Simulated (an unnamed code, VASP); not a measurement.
**MoS2 in VASP and in the unnamed code**

```
S Mo
1.0
     3.15052    0.00000    0.00000
    -1.57526    2.72843    0.00000
     0.00000    0.00000   68.53257
S Mo
8 4
Direct
  0.33333 0.66667 0.34469
  0.33333 0.66667 0.39043
  0.66667 0.33333 0.43304
  0.66667 0.33333 0.47873
  0.33333 0.66667 0.52127
  0.33333 0.66667 0.56696
  0.66667 0.33333 0.60957
  0.66667 0.33333 0.65531
  0.66667 0.33333 0.36757
  0.33333 0.66667 0.45589
  0.66667 0.33333 0.54411
  0.33333 0.66667 0.63243
```

Alike in both runs: functional PBE; dispersion D3(BJ); k mesh 12 × 12 × 1; occupations gaussian, width 0.02 eV; no spin polarisation.

The unnamed code relaxed the structure, and its values are those at the end. VASP's run is a single point on that final structure, the one shown.

```csv
,VASP,unnamed code
version,VASP 6.6.1,unnamed code
potentials or method,"VASP PAW PBE potentials, release 64 (S, Mo_sv)","scalar-relativistic, plane waves, PAW"
plane-wave cutoff (eV),520,420
valence electrons in the cell,104,104
```

```csv
,VASP,unnamed code,unnamed code less VASP
gap on the k mesh at the Fermi level (eV),0.94,0.92,-0.015
least direct gap on the mesh (eV),1.72,1.71,-0.004
rms of the force components (eV/Å),0.006,0.000,-0.0061
```

Time and hardware:

|  | VASP | unnamed code |
| --- | --- | --- |
| wall time | not given | 51 s |
| run on | 4 cores (one MPI rank each) | 8 threads |
| processor | AMD EPYC 7R13 (Zen 3) | Arm Neoverse V1 |
| launch command | `mpirun -np 4 vasp_std > vasp.out` | `dft run input.yaml --threads 8 --pin off --max-ram 22528MiB --backend cpu --events-out ev --progress --plain --runs-dir out` |

Each run was timed once on a shared host, so it is rough. The unnamed code's time covers its whole relaxation, of 6 steps. The unnamed code was a development build. These times show the scale of the cost.
